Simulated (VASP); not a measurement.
# ScGaS (P-6m2) in VASP: single point with PBE

Aim: the single point of ScGaS with PBE.

Everything below comes from runs of VASP 6.6.1. Logs are shortened: lines on timing, memory, paths and dates and some standing lists are left out, and cuts for length are marked.

### 1 The cell of the first run

The structure is hexagonal, space group P-6m2 (No. 187). Conventional cell: a = 4.053 Å, b = 4.053 Å, c = 4.830 Å, α = 90.00°, β = 90.00°, γ = 120.00°. Within 4.4 Å of Sc (site symmetry -6m2) lie 6 Ga at 3.36 Å and 6 S at 3.36 Å and 6 Sc at 4.05 Å. Within 3.1 Å of Ga (site symmetry -6m2) lie 3 S at 2.34 Å. Within 3.1 Å of S (site symmetry -6m2) lie 3 Ga at 2.34 Å.

The cell was generated, and may not be a known phase.

### 2 Single point, PBE, collinear spin

INCAR

```
  PREC = Accurate
  ENCUT = 500
  EDIFF = 1E-6
  ISMEAR = 0
  SIGMA = 0.1
  LREAL = False
  LASPH = True
  NELM = 200
  ALGO = Normal
  ISIF = 2
  LWAVE = False
  LCHARG = False
  ISPIN = 2
  MAGMOM = 1 0 0
  LORBIT = 11
  LMAXMIX = 4
  GGA = PE
  NBANDS = 26
  GGA_COMPAT = False
```

KPOINTS

```
Automatic mesh
0
Gamma
  6 6 4
```

POSCAR

```
ScGaS
1.0
    4.0533290500      0.0000000000      0.0000000000
   -2.0266645200      3.5102859300      0.0000000000
    0.0000000000      0.0000000000      4.8298376400
Sc Ga S
1 1 1
Direct
    0.0000000000      0.0000000000      0.0000000000
    0.3333333300      0.6666666700      0.5000000000
    0.6666666700      0.3333333300      0.5000000000
```

Potentials or basis: VASP PAW PBE potentials, release 64 (Sc_sv, Ga_d, S).

Launch:

```console
> cat potpaw_PBE.64/Sc_sv/POTCAR potpaw_PBE.64/Ga_d/POTCAR potpaw_PBE.64/S/POTCAR > POTCAR
> mpirun -np 1 vasp_std > vasp.out
```

OUTCAR:

```text
PREC = Accurate
   ENCUT = 500
   EDIFF = 1E-6
   ISMEAR = 0
   LREAL = False
   LASPH = True
   NELM = 200
   ISIF = 2
   ISPIN = 2
   LORBIT = 11
   GGA = PE

 ion  position               nearest neighbor table
   1  0.000  0.000  0.000-
   2  0.333  0.667  0.500-   3 2.34   3 2.34   3 2.34
   3  0.667  0.333  0.500-   2 2.34   2 2.34   2 2.34

  LATTYP: Found a hexagonal cell.
 ALAT       =     4.0533290500
 C/A-ratio  =     1.1915730454

  Lattice vectors:

 A1 = (   4.0533290500,   0.0000000000,   0.0000000000)
 A2 = (  -2.0266645200,   3.5102859300,   0.0000000000)
 A3 = (   0.0000000000,   0.0000000000,   4.8298376400)

Analysis of symmetry for initial positions (statically):
=====================================================================
 Subroutine PRICEL returns:
 Original cell was already a primitive cell.

 Routine SETGRP: Setting up the symmetry group for a
 hexagonal supercell.

 Subroutine GETGRP returns: Found 12 space group operations
 (whereof 12 operations were pure point group operations)
 out of a pool of 24 trial point group operations.

The static configuration has the point symmetry D_3h.

Analysis of symmetry for dynamics (positions and initial velocities):
=====================================================================
 Subroutine PRICEL returns:
 Original cell was already a primitive cell.

 Routine SETGRP: Setting up the symmetry group for a
 hexagonal supercell.

 Subroutine GETGRP returns: Found 12 space group operations
 (whereof 12 operations were pure point group operations)
 out of a pool of 24 trial point group operations.

The dynamic configuration has the point symmetry D_3h.

Analysis of structural, dynamic, and magnetic symmetry:
=====================================================================
 Subroutine PRICEL returns:
 Original cell was already a primitive cell.

 Routine SETGRP: Setting up the symmetry group for a
 hexagonal supercell.

 Subroutine GETGRP returns: Found 12 space group operations
 (whereof 12 operations were pure point group operations)
 out of a pool of 24 trial point group operations.

The overall configuration has the point symmetry D_3h.

 Subroutine INISYM returns: Found 12 space group operations
 (whereof 12 operations are pure point group operations),
 and found     1 'primitive' translations

[... 115 lines left out ...]
  Thomas-Fermi vector in A             =   2.376277
   LORBIT       =     11    0 simple, 1 ext, 2 COOP (PROOUT), +10 PAW based schemes
   GGA     = PE    functional components
   LHFCALC =     F    Hartree Fock is set to
   AEXX    =    0.0000 exact exchange contribution
   IVDW    =     0    specifies the selected vdW correction
   LEPSILON=     F    determine dielectric tensor
   LRPA    =     F    only Hartree local field effects (RPA)
 spin polarized calculation
 Gauss-broadening in eV      SIGMA  =   0.10
  energy-cutoff  :      500.00
  volume of cell :       68.72
 maximum number of plane-waves:      1764
 NGX is ok and might be reduce to    30

 number of electron      30.0000003 magnetization       0.0026764

 Free energy of the ion-electron system (eV)
  ---------------------------------------------------
  ext. energy  EPLUGINS =         0.00000000
  ---------------------------------------------------
  free energy    TOTEN  =       -13.22334727 eV

  energy without entropy =      -13.21452077  energy(sigma->0) =      -13.21893402

 E-fermi :   4.9945     XC(G=0):  -9.7223

 val. band max:        4.9928219312   @ k =   0.1667   0.1667   0.0000
 cond. band min:       5.0636952800   @ k =   0.3333   0.1667   0.0000
 fundamental gap:      0.0708733488
 Fermi energy:         4.9945471014

 spin component 1

 k-point     1 :       0.0000    0.0000    0.0000
  band No.  band energies     occupation
      1     -45.9502      1.00000
      2     -24.5669      1.00000
      3     -24.5248      1.00000
      4     -24.5248      1.00000
      5     -10.7838      1.00000
      6     -10.3727      1.00000
[... 598 lines left out ...]
     25      13.8828      0.00000
     26      14.4492      0.00000
 Fermi energy:         4.9945471014

 spin component 2

 k-point     1 :       0.0000    0.0000    0.0000
  band No.  band energies     occupation
      1     -45.9487      1.00000
      2     -24.5659      1.00000
      3     -24.5231      1.00000
      4     -24.5231      1.00000
      5     -10.7839      1.00000
      6     -10.3727      1.00000
[... 598 lines left out ...]
     25      13.8841      0.00000
     26      14.4406      0.00000

------------------------ aborting loop because EDIFF is reached ----------------------------------------

  FORCE on cell =-STRESS in cart. coord.  units (eV):
  Direction    XX          YY          ZZ          XY          YZ          ZX
  --------------------------------------------------------------------------------------
  -------------------------------------------------------------------------------------
  Total        1.8547430      1.8547430     -5.2882062      0.0000000     -0.0000000      0.0000000
  in kB       43.2421658     43.2421658   -123.2911993      0.0000001     -0.0000000      0.0000000
  external PRESSURE =     -12.2689559 kB  Pullay stress =       0.0000000 kB

 VOLUME and BASIS-vectors are now :
 -----------------------------------------------------------------------------
  energy-cutoff  :      500.00
  volume of cell :       68.72
      direct lattice vectors                 reciprocal lattice vectors
     4.053329050  0.000000000  0.000000000     0.246710787  0.142438539  0.000000000
    -2.026664520  3.510285930  0.000000000     0.000000000  0.284877078  0.000000000
     0.000000000  0.000000000  4.829837640     0.000000000  0.000000000  0.207046297

 POSITION                                       TOTAL-FORCE (eV/Angst)
 -----------------------------------------------------------------------------------
      0.00000      0.00000      0.00000        -0.000000      0.000000      0.000000
     -0.00000      2.34019      2.41492         0.000000     -0.000000      0.000000
      2.02666      1.17010      2.41492        -0.000000      0.000000      0.000000
 -----------------------------------------------------------------------------------
    total drift:                                0.000000     -0.000000     -0.000000

  FREE ENERGIE OF THE ION-ELECTRON SYSTEM (eV)
  ---------------------------------------------------
  free  energy   TOTEN  =       -13.2233472703 eV

  energy  without entropy=      -13.2145207662  energy(sigma->0) =      -13.21893402

 total charge

# of ion       s       p       d       tot
------------------------------------------
    1        2.149   6.015   0.977   9.141
    2        0.963   0.695  10.012  11.670
    3        1.411   2.268   0.000   3.679
--------------------------------------------------
tot          4.523   8.978  10.989  24.490

 magnetization (x)

# of ion       s       p       d       tot
------------------------------------------
    1        0.000   0.000   0.001   0.001
    2       -0.000  -0.000   0.000  -0.000
    3        0.000  -0.000   0.000  -0.000
--------------------------------------------------
tot          0.000  -0.000   0.001   0.001
```

OSZICAR:

```text
N       E                     dE             d eps       ncg     rms          rms(c)
DAV:   1     0.251266800917E+03    0.25127E+03   -0.12659E+04  2206   0.141E+03
DAV:   2     0.125564899362E+02   -0.23871E+03   -0.22792E+03  2184   0.413E+02
DAV:   3    -0.139202428786E+02   -0.26477E+02   -0.25109E+02  2734   0.118E+02
DAV:   4    -0.152955469403E+02   -0.13753E+01   -0.13614E+01  2996   0.265E+01
DAV:   5    -0.153357092485E+02   -0.40162E-01   -0.40119E-01  3084   0.425E+00    0.165E+01
DAV:   6    -0.133339994808E+02    0.20017E+01   -0.33167E+00  3044   0.165E+01    0.743E+00
DAV:   7    -0.132929655517E+02    0.41034E-01   -0.76263E-01  3040   0.902E+00    0.479E+00
DAV:   8    -0.132693309322E+02    0.23635E-01   -0.29583E-01  3002   0.465E+00    0.177E+00
DAV:   9    -0.132254287185E+02    0.43902E-01   -0.54425E-02  2996   0.215E+00    0.787E-01
DAV:  10    -0.132247645936E+02    0.66412E-03   -0.44650E-03  3200   0.445E-01    0.581E-01
DAV:  11    -0.132246450827E+02    0.11951E-03   -0.24353E-04  3060   0.108E-01    0.359E-01
DAV:  12    -0.132233522620E+02    0.12928E-02   -0.16699E-03  3026   0.377E-01    0.629E-02
DAV:  13    -0.132233438713E+02    0.83907E-05   -0.19739E-04  3086   0.928E-02    0.414E-02
DAV:  14    -0.132233431281E+02    0.74315E-06   -0.28675E-05  3026   0.394E-02    0.117E-02
DAV:  15    -0.132233453670E+02   -0.22389E-05   -0.49465E-06  2364   0.125E-02    0.630E-03
DAV:  16    -0.132233463850E+02   -0.10179E-05   -0.35242E-06  2142   0.771E-03    0.429E-03
DAV:  17    -0.132233472703E+02   -0.88530E-06   -0.30218E-06  2084   0.677E-03
   1 F= -.13223347E+02 E0= -.13218934E+02  d E =-.882650E-02  mag=     0.0018
```

stdout:

```text
POSCAR found type information on POSCAR ScGaS
 POSCAR found :  3 types and       3 ions
 scaLAPACK will be used
 LDA part: xc-table for (Slater+PW92), standard interpolation
 POSCAR, INCAR and KPOINTS ok, starting setup
 FFT: planning ... GRIDC
 FFT: planning ... GRID_SOFT
 FFT: planning ... GRID
 WAVECAR not read
 entering main loop
```

It took 75 s on 1 thread of Intel Xeon (Emerald Rapids), shared host; peak memory 0.24 GiB.

What came out:

| Quantity | Value |
| --- | --- |
| Free energy | -13.2233 eV |
| Pressure | -1.2 GPa |
| Band gap on the k mesh | zero (filled and empty bands overlap) |
| Net moment | 0.00 μB per cell |
| Valence electrons inside the program's atomic spheres | Sc 9.14; Ga 11.67; S 3.68 |

Caveat: the stress differs along the axes, from -12 to 4 GPa.

The gap in the log of VASP goes by the Fermi energy; the results here count the filled bands.